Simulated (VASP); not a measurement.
Wanted: the native input for a VASP 6.6.1 run.

```yaml
Task: electric field gradients
Functional: PBE
Potentials_or_basis: VASP PAW PBE potentials, release 64 (Lu)
Cutoff: 520 eV
k_mesh: 11 × 11 × 11
Occupations: fermi-dirac, width 0.03 eV
Spin: no spin polarisation
Dipole_correction: no
Further_INCAR_settings: ALGO = Normal; EDIFF = 1e-08; NBANDS = 32
```

The structure of Lu lies in POSCAR:

```
Lu
1.0
    0.0000000000      3.6306749650      3.6306749650
    3.6306749650      0.0000000000      3.6306749650
    3.6306749650      3.6306749650      0.0000000000
Lu
2
Direct
    0.0000000000      0.0000000000      0.0000000000
    0.2500000000      0.2500000000      0.2500000000
```

This isn't the form of Lu at room conditions, which is hcp.

These files were run (other wordings do the same):

INCAR

```
SYSTEM = Lu
  PREC = Accurate
  ENCUT = 520
  EDIFF = 1E-8
  ISMEAR = -1
  SIGMA = 0.03
  LREAL = .False.
  LASPH = .True.
  NELM = 80
  ALGO = Normal
  ISIF = 2
  LWAVE = .False.
  LCHARG = .False.
  GGA = PE
  LEFG = .True.
  NBANDS = 32
```

KPOINTS

```
regular mesh
0
Gamma
  11 11 11
  0 0 0
```

Potentials or basis: VASP PAW PBE potentials, release 64 (Lu).

The run is started by

```bash
$ cat potpaw_PBE.64/Lu/POTCAR > POTCAR
$ mpirun -np 1 vasp_std > vasp.out
```

Results of the run:

The pressure is 0.7 GPa, the band gap on the k mesh is zero (bands 25 and 26 overlap by 1.17 eV) and the largest electric field gradient by atom is under 0.05 V/Å² on every atom.

Caveat: spin-orbit coupling is left out, which moves the levels of the heavy elements.

Wall time 5.3 min on 1 thread of Intel(R) Xeon(R) Platinum 8259CL CPU @ 2.50GHz (Skylake/Cascade Lake), on a shared host, peak memory 0.33 GiB.
